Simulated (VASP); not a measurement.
# Hf3H4 (Pm-3m) in VASP: single point with PBE

Aim: the single point of Hf3H4 with PBE.

Everything below comes from runs of VASP 6.6.1. Logs are shortened: lines on timing, memory, paths and dates and some standing lists are left out, and cuts for length are marked.

### Step 1. The cell of the first run

It takes space group Pm-3m (No. 221, cubic). The conventional cell has a = 4.363 Å, b = 4.363 Å, c = 4.363 Å, α = 90.00°, β = 90.00°, γ = 90.00°. Hf (site symmetry 4/mmm) has 6 H at 2.18 Å within 2.9 Å. Within 2.9 Å of H (site symmetry 4/mmm) lie 4 Hf at 2.18 Å. H (site symmetry m-3m) has 6 Hf at 2.18 Å within 2.9 Å.

The cell was generated, and may not be a known phase.

### Step 2. Single point, PBE

Contents of INCAR:

```
SYSTEM = Hf3H4
  PREC = Accurate
  ENCUT = 500
  EDIFF = 1E-6
  ISMEAR = 0
  SIGMA = 0.2
  LREAL = .FALSE.
  LASPH = .TRUE.
  NELM = 120
  ALGO = Normal
  ISIF = 2
  LWAVE = .FALSE.
  LCHARG = .FALSE.
  GGA = PE
  NBANDS = 26
  GGA_COMPAT = .FALSE.
```

Contents of KPOINTS:

```
regular mesh
0
G
  4 4 4
  0 0 0
```

Contents of POSCAR:

```
Hf3H4
1.0
    4.3627109060      0.0000000000      0.0000000000
    0.0000000000      4.3627109060      0.0000000000
    0.0000000000      0.0000000000      4.3627109060
Hf H
3 4
Direct
    0.0000000000      0.5000000000      0.5000000000
    0.5000000000      0.0000000000      0.5000000000
    0.5000000000      0.5000000000      0.0000000000
    0.5000000000      0.0000000000      0.0000000000
    0.0000000000      0.5000000000      0.0000000000
    0.0000000000      0.0000000000      0.5000000000
    0.5000000000      0.5000000000      0.5000000000
```

Potentials or basis: VASP PAW PBE potentials, release 64 (Hf_pv, H).

Started as:

```console
$ cat potpaw_PBE.64/Hf_pv/POTCAR potpaw_PBE.64/H/POTCAR > POTCAR
$ mpirun -np 1 vasp_std > vasp.out
```

OUTCAR:

```text
SYSTEM = Hf3H4
   PREC = Accurate
   ENCUT = 500
   EDIFF = 1E-6
   ISMEAR = 0
   LREAL = .FALSE.
   LASPH = .TRUE.
   NELM = 120
   ISIF = 2
   GGA = PE

 ion  position               nearest neighbor table
   1  0.000  0.500  0.500-   5 2.18   6 2.18   7 2.18   5 2.18   6 2.18   7 2.18   3 3.08   2 3.08
                             2 3.08   2 3.08   3 3.08   3 3.08   3 3.08   2 3.08
   2  0.500  0.000  0.500-   4 2.18   6 2.18   7 2.18   4 2.18   7 2.18   6 2.18   3 3.08   1 3.08
                             3 3.08   1 3.08   3 3.08   1 3.08   3 3.08   1 3.08
   3  0.500  0.500  0.000-   4 2.18   5 2.18   7 2.18   7 2.18   4 2.18   5 2.18   2 3.08   2 3.08
                             2 3.08   1 3.08   2 3.08   1 3.08   1 3.08   1 3.08
   4  0.500  0.000  0.000-   2 2.18   3 2.18   2 2.18   3 2.18
   5  0.000  0.500  0.000-   1 2.18   3 2.18   1 2.18   3 2.18
   6  0.000  0.000  0.500-   1 2.18   2 2.18   1 2.18   2 2.18
   7  0.500  0.500  0.500-   1 2.18   2 2.18   3 2.18   3 2.18   2 2.18   1 2.18

  LATTYP: Found a simple cubic cell.
 ALAT       =     4.3627109060

  Lattice vectors:

 A1 = (   4.3627109060,   0.0000000000,   0.0000000000)
 A2 = (   0.0000000000,   4.3627109060,   0.0000000000)
 A3 = (   0.0000000000,   0.0000000000,   4.3627109060)

Analysis of symmetry for initial positions (statically):
=====================================================================
 Subroutine PRICEL returns:
 Original cell was already a primitive cell.

 Routine SETGRP: Setting up the symmetry group for a
 simple cubic supercell.

 Subroutine GETGRP returns: Found 48 space group operations
 (whereof 48 operations were pure point group operations)
 out of a pool of 48 trial point group operations.

The static configuration has the point symmetry O_h .

Analysis of symmetry for dynamics (positions and initial velocities):
=====================================================================
 Subroutine PRICEL returns:
 Original cell was already a primitive cell.

 Routine SETGRP: Setting up the symmetry group for a
 simple cubic supercell.

 Subroutine GETGRP returns: Found 48 space group operations
 (whereof 48 operations were pure point group operations)
 out of a pool of 48 trial point group operations.

The dynamic configuration has the point symmetry O_h .

 Subroutine INISYM returns: Found 48 space group operations
 (whereof 48 operations are pure point group operations),
 and found     1 'primitive' translations

----------------------------------------------------------------------------------------

                                     Primitive cell

  volume of cell :      83.0366

  direct lattice vectors                    reciprocal lattice vectors
     4.362710906  0.000000000  0.000000000     0.229215280  0.000000000  0.000000000
     0.000000000  4.362710906  0.000000000     0.000000000  0.229215280  0.000000000
     0.000000000  0.000000000  4.362710906     0.000000000  0.000000000  0.229215280

  length of vectors
     4.362710906  4.362710906  4.362710906     0.229215280  0.229215280  0.229215280

  position of ions in fractional coordinates (direct lattice)
     0.000000000  0.500000000  0.500000000
     0.500000000  0.000000000  0.500000000
     0.500000000  0.500000000  0.000000000
     0.500000000  0.000000000  0.000000000
     0.000000000  0.500000000  0.000000000
     0.000000000  0.000000000  0.500000000
     0.500000000  0.500000000  0.500000000

  ion indices of the primitive-cell ions
   primitive index   ion index
                 1           1
                 2           2
                 3           3
                 4           4
                 5           5
                 6           6
                 7           7

----------------------------------------------------------------------------------------

 KPOINTS: regular mesh

Automatic generation of k-mesh.
 Grid dimensions read from file:
 generate k-points for:    4    4    4

 Generating k-lattice:

  Cartesian coordinates                     Fractional coordinates (reciprocal lattice)
     0.057303820  0.000000000  0.000000000     0.250000000  0.000000000  0.000000000
     0.000000000  0.057303820  0.000000000     0.000000000  0.250000000  0.000000000
     0.000000000  0.000000000  0.057303820     0.000000000  0.000000000  0.250000000

  Length of vectors
     0.057303820  0.057303820  0.057303820

  Shift w.r.t. Gamma in fractional coordinates (k-lattice)
     0.000000000  0.000000000  0.000000000

 Subroutine IBZKPT returns following result:
 ===========================================

 Found     10 irreducible k-points:

 Following reciprocal coordinates:
            Coordinates               Weight
  0.000000  0.000000  0.000000      1.000000
  0.250000  0.000000  0.000000      6.000000
  0.500000  0.000000  0.000000      3.000000
  0.250000  0.250000  0.000000     12.000000
  0.500000  0.250000  0.000000     12.000000
  0.500000  0.500000  0.000000      3.000000
  0.250000  0.250000  0.250000      8.000000
  0.500000  0.250000  0.250000     12.000000
  0.500000  0.500000  0.250000      6.000000
  0.500000  0.500000  0.500000      1.000000
   k-points           NKPTS =     10   k-points in BZ     NKDIM =     10   number of bands    NBANDS=     26
   number of dos      NEDOS =    301   number of ions     NIONS =      7
   total plane-waves  NPLWV =  32768
   dimension x,y,z NGX =    32 NGY =   32 NGZ =   32
   dimension x,y,z NGXF=    64 NGYF=   64 NGZF=   64
   ions per type =               3   4
   NGX,Y,Z   is equivalent  to a cutoff of  12.19, 12.19, 12.19 a.u.
   NGXF,Y,Z  is equivalent  to a cutoff of  24.39, 24.39, 24.39 a.u.
 SYSTEM =  Hf3H4
   PREC   = accura    normal or accurate (medium, high low for compatibility)
   ISTART =      0    job   : 0-new  1-cont  2-samecut
   ICHARG =      2    charge: 1-file 2-atom 10-const
   ISPIN  =      1    spin polarized calculation?
   LNONCOLLINEAR =      F non collinear calculations
   LSORBIT =      F    spin-orbit coupling
   LASPH  =      T    aspherical Exc in radial PAW
   ENCUT  =  500.0 eV  36.75 Ry    6.06 a.u.   7.95  7.95  7.95*2*pi/ulx,y,z
   NELM   =    120;   NELMIN=  2; NELMDL= -5     # of ELM steps
   EDIFF  = 0.1E-05   stopping-criterion for ELM
   LREAL  =      F    real-space projection
   EDIFFG = 0.1E-04   stopping-criterion for IOM
   NSW    =      0    number of steps for IOM
   IBRION =     -1    ionic relax: 0-MD 1-quasi-New 2-CG
   NFREE  =      0    steps in history (QN), initial steepest desc. (CG)
   ISIF   =      2    stress and relaxation
   ISYM   =      2    0-nonsym 1-usesym 2-fastsym
   POTIM  = 0.5000    time-step for ionic-motion
   TEBEG  =    0.0;   TEEND  =   0.0 temperature during run
   PSTRESS=    0.0 pullay stress
   NELECT =      34.0000    total number of electrons
   NUPDOWN=      -1.0000    fix difference up-down
   EMIN   =  10.00;   EMAX   =-10.00  energy-range for DOS
   EFERMI =   0.00;   METHOD = LEGACY
   ISMEAR =     0;   SIGMA  =   0.20  broadening in eV -4-tet -1-fermi 0-gaus
   EFERMI_NEDOS =   21; number of points for ismear=-14 and -15
   IALGO  =     38    algorithm
   IMIX   =      4    mixing-type and parameters
     AMIX     =   0.40;   BMIX     =  1.00
     AMIX_MAG =   1.60;   BMIX_MAG =  1.00
  volume/ion in A,a.u.               =      11.86        80.05
  Fermi-wavevector in a.u.,A,eV,Ry     =   1.215658  2.297260 20.107017  1.477824
  Thomas-Fermi vector in A             =   2.351038
   LORBIT       =      0    0 simple, 1 ext, 2 COOP (PROOUT), +10 PAW based schemes
   GGA     = PE    functional components
   LHFCALC =     F    Hartree Fock is set to
   AEXX    =    0.0000 exact exchange contribution
   IVDW    =     0    specifies the selected vdW correction
   LEPSILON=     F    determine dielectric tensor
   LRPA    =     F    only Hartree local field effects (RPA)
 non-spin polarized calculation
 Gauss-broadening in eV      SIGMA  =   0.20
  energy-cutoff  :      500.00
  volume of cell :       83.04
 maximum number of plane-waves:      2176
 NGX is ok and might be reduce to    32

 number of electron      34.0000009 magnetization

 Free energy of the ion-electron system (eV)
  ---------------------------------------------------
  ext. energy  EPLUGINS =         0.00000000
  ---------------------------------------------------
  free energy    TOTEN  =       -43.92468719 eV

  energy without entropy =      -43.85670029  energy(sigma->0) =      -43.89069374

 E-fermi :   4.3056     XC(G=0): -10.7450

 val. band max:        4.0845626035   @ k =   0.2500   0.2500   0.0000
 cond. band min:       4.3709319632   @ k =   0.2500   0.2500   0.2500
 fundamental gap:      0.2863693596
 Fermi energy:         4.3056367662

 k-point     1 :       0.0000    0.0000    0.0000
  band No.  band energies     occupation
      1     -26.8092      2.00000
      2     -26.8092      2.00000
      3     -26.8092      2.00000
      4     -26.4186      2.00000
      5     -26.4186      2.00000
      6     -26.4186      2.00000
[... 18 lines left out ...]
     25      10.3989      0.00000
     26      11.3378      0.00000

 k-point     2 :       0.2500    0.0000    0.0000
  band No.  band energies     occupation
      1     -26.7542      2.00000
      2     -26.7542      2.00000
      3     -26.7286      2.00000
      4     -26.4391      2.00000
      5     -26.4391      2.00000
      6     -26.4310      2.00000
[... 18 lines left out ...]
     25       9.1385      0.00000
     26      10.7714      0.00000

 k-point     3 :       0.5000    0.0000    0.0000
  band No.  band energies     occupation
      1     -26.6775      2.00000
      2     -26.6775      2.00000
      3     -26.5684      2.00000
      4     -26.4809      2.00000
      5     -26.4809      2.00000
      6     -26.4433      2.00000
[... 18 lines left out ...]
     25       9.2604      0.00000
     26       9.6986      0.00000

 k-point     4 :       0.2500    0.2500    0.0000
  band No.  band energies     occupation
      1     -26.7963      2.00000
      2     -26.6961      2.00000
      3     -26.6116      2.00000
      4     -26.5573      2.00000
      5     -26.4493      2.00000
      6     -26.3421      2.00000
[... 18 lines left out ...]
     25       8.0412      0.00000
     26       9.8805      0.00000

 k-point     5 :       0.5000    0.2500    0.0000
  band No.  band energies     occupation
      1     -26.7240      2.00000
      2     -26.7071      2.00000
      3     -26.6094      2.00000
      4     -26.5049      2.00000
      5     -26.4803      2.00000
      6     -26.4620      2.00000
[... 18 lines left out ...]
     25       8.0375      0.00000
     26       9.0038      0.00000

 k-point     6 :       0.5000    0.5000    0.0000
  band No.  band energies     occupation
      1     -26.8138      2.00000
      2     -26.7323      2.00000
      3     -26.5050      2.00000
      4     -26.5050      2.00000
      5     -26.4797      2.00000
      6     -26.4797      2.00000
[... 18 lines left out ...]
     25       7.8342      0.00000
     26       8.4645      0.00000

 k-point     7 :       0.2500    0.2500    0.2500
  band No.  band energies     occupation
      1     -26.8655      2.00000
      2     -26.6624      2.00000
      3     -26.6624      2.00000
      4     -26.5295      2.00000
      5     -26.4285      2.00000
      6     -26.4285      2.00000
[... 18 lines left out ...]
     25       7.6253      0.00000
     26       9.6501      0.00000

 k-point     8 :       0.5000    0.2500    0.2500
  band No.  band energies     occupation
      1     -26.8538      2.00000
      2     -26.7350      2.00000
      3     -26.7033      2.00000
      4     -26.6166      2.00000
      5     -26.4150      2.00000
      6     -26.2857      2.00000
[... 18 lines left out ...]
     25       7.8113      0.00000
     26       9.3889      0.00000

 k-point     9 :       0.5000    0.5000    0.2500
  band No.  band energies     occupation
      1     -26.9200      2.00000
      2     -26.8128      2.00000
      3     -26.7178      2.00000
      4     -26.7178      2.00000
      5     -26.2704      2.00000
      6     -26.2704      2.00000
[... 18 lines left out ...]
     25       8.2703      0.00000
     26       9.2710      0.00000

 k-point    10 :       0.5000    0.5000    0.5000
  band No.  band energies     occupation
      1     -27.0386      2.00000
      2     -26.8119      2.00000
      3     -26.8119      2.00000
      4     -26.8119      2.00000
      5     -26.1799      2.00000
      6     -26.1799      2.00000
[... 18 lines left out ...]
     25       8.0930      0.00000
     26      10.4738      0.00000

------------------------ aborting loop because EDIFF is reached ----------------------------------------

  FORCE on cell =-STRESS in cart. coord.  units (eV):
  Direction    XX          YY          ZZ          XY          YZ          ZX
  --------------------------------------------------------------------------------------
  -------------------------------------------------------------------------------------
  Total       -0.4282246     -0.4282246     -0.4282246     -0.0000000      0.0000000      0.0000000
  in kB       -8.2625278     -8.2625278     -8.2625278     -0.0000000      0.0000000      0.0000000
  external PRESSURE =      -8.2625278 kB  Pullay stress =       0.0000000 kB

 VOLUME and BASIS-vectors are now :
 -----------------------------------------------------------------------------
  energy-cutoff  :      500.00
  volume of cell :       83.04
      direct lattice vectors                 reciprocal lattice vectors
     4.362710906  0.000000000  0.000000000     0.229215280  0.000000000  0.000000000
     0.000000000  4.362710906  0.000000000     0.000000000  0.229215280  0.000000000
     0.000000000  0.000000000  4.362710906     0.000000000  0.000000000  0.229215280

 POSITION                                       TOTAL-FORCE (eV/Angst)
 -----------------------------------------------------------------------------------
      0.00000      2.18136      2.18136         0.000000      0.000000      0.000000
      2.18136      0.00000      2.18136         0.000000      0.000000      0.000000
      2.18136      2.18136      0.00000         0.000000      0.000000      0.000000
      2.18136      0.00000      0.00000         0.000000      0.000000      0.000000
      0.00000      2.18136      0.00000         0.000000      0.000000      0.000000
      0.00000      0.00000      2.18136         0.000000      0.000000      0.000000
      2.18136      2.18136      2.18136         0.000000      0.000000      0.000000
 -----------------------------------------------------------------------------------
    total drift:                                0.000000     -0.000000     -0.000000

  FREE ENERGIE OF THE ION-ELECTRON SYSTEM (eV)
  ---------------------------------------------------
  free  energy   TOTEN  =       -43.9246871916 eV

  energy  without entropy=      -43.8567002920  energy(sigma->0) =      -43.89069374
```

Wall time 18 s (1 thread of Intel Xeon 8481C, shared host); peak memory 0.18 GiB.

What came out:

- Free energy: -43.9247 eV
- Pressure: -0.8 GPa
- Band gap on the k mesh: zero (bands 17 and 18 overlap by 2.35 eV)

Levels at points of the mesh, in eV from the Fermi level:
```
           k point  band 13  band 14  band 15  band 16  band 17  band 18  band 19  band 20  band 21  band 22
(0.00, 0.00, 0.00)    -6.42    -1.78    -1.78    -1.78     2.41     2.41     2.41     2.93     2.93     2.93
(0.50, 0.00, 0.00)    -5.11    -1.32    -0.72    -0.72     0.25     0.25     0.50     0.61     1.80     2.00
(0.50, 0.50, 0.00)    -4.77    -2.10    -2.10    -0.90    -0.60     0.19     0.57     0.57     0.62     1.68
(0.50, 0.50, 0.50)    -4.36    -3.63    -3.63    -3.63    -3.04     0.33     0.33     0.33     1.85     1.85
```

Caveat: the k points lie up to 0.36 Å⁻¹ apart, too coarse for converged energies and pressures of a metal; spin-orbit coupling is left out, which moves the levels of the heavy elements.

The gap in the log of VASP goes by the Fermi energy; the results here count the filled bands.